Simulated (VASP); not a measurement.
ZrO2:

```
Zr O
1.0
     0.00000    2.54471    2.54471
     2.54471    0.00000    2.54471
     2.54471    2.54471    0.00000
Zr O
1 2
Cartesian
  0.0000 0.0000 0.0000
  1.2724 1.2724 1.2724
  3.8171 3.8171 3.8171
```

Base run:

```yaml
Program: VASP 6.6.1
Functional: r2SCAN
Potentials_or_basis: VASP PAW PBE potentials, release 64 (Zr_sv, O)
Cutoff: 660 eV
k_mesh: 6 × 6 × 6
Occupations: gaussian, width 0.01 eV
Spin: no spin polarisation
```

Its results: band gap on the k mesh 3.87 eV (least direct gap 4.28 eV); pressure 0.0 GPa.

Task: The run is repeated on the same cell with these changes: functional from r2SCAN to HSE06; cutoff from 660 eV to 520 eV. What comes out?

Result: Band gap on the k mesh 4.97 eV (least direct gap 5.37 eV); pressure -2.5 GPa.

Caveats: the PAW data sets were made with another functional, which shifts forces and pressure a little.

A k mesh can miss the band edges.

Wall times with 3 atoms in the input: r2SCAN single point, 56 s on one MPI rank of Intel Xeon 8259CL; HSE06 single point, 79 min on one MPI rank of Intel Xeon Platinum 8259CL (Skylake/Cascade Lake). Each time covers all that its run computed. The hosts were shared, so the times are rough.
